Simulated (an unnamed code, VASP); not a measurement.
**Two plane-wave programs on AlW3**

```
CELL_PARAMETERS angstrom
0.00000 3.41894 3.41894
3.41894 0.00000 3.41894
3.41894 3.41894 0.00000
ATOMIC_POSITIONS crystal
Al 0.00000 0.00000 0.00000
W 0.25000 0.25000 0.25000
W 0.75000 0.75000 0.75000
W 0.50000 0.50000 0.50000
```

Change from the starting cell: species swapped into the Na3Bi type (Fm-3m, No. 225).

Alike in both runs: task relaxation of cell and atoms; functional PBE; k mesh 4 × 4 × 4; occupations gaussian, width 0.1 eV; no spin polarisation.

```csv
,VASP,unnamed code
version,VASP 6.6.1,unnamed code
potentials or method,"VASP PAW PBE potentials, release 64 (Al, W_sv), cutoff 600 eV","scalar-relativistic, plane waves, PAW"
valence electrons in the cell,45,45
```

The unnamed code gave:

* gap on the k mesh at the Fermi level, each at its own relaxed structure (eV): none
* relaxed volume (Å³/atom): 15.69
* relaxed length of the cell vector where the two differ most in proportion (Å): 4.460

Question: Estimate VASP's values.

Answer: gap on the k mesh at the Fermi level, each at its own relaxed structure (eV): none; relaxed volume (Å³/atom): 15.70; relaxed length of the cell vector where the two differ most in proportion (Å): 4.461.

A gap of «none» marks a metal or a gap that the smearing closes.

The k mesh is coarse, so the values compare programs but aren't converged. Spin-orbit coupling is off throughout. Noted on VASP's run: the volume moved by over 15 %.

Run times:

|  | VASP | unnamed code |
| --- | --- | --- |
| wall time | not given | 9.9 s |
| run on | 1 core | 1 thread |
| processor | Intel Xeon 8259CL | Intel Xeon Platinum 8259CL (Skylake/Cascade Lake) |
| launch command | `mpirun -np 1 vasp_std > vasp.out` | `dft run input.yaml --threads 1 --pin off --max-ram 2560MiB --backend cpu --events-out ev --progress --plain --runs-dir out` |

Each time is that of a single run on a shared host, so it is rough. The unnamed code's time covers its whole relaxation, of 6 steps. The unnamed code was a development build.
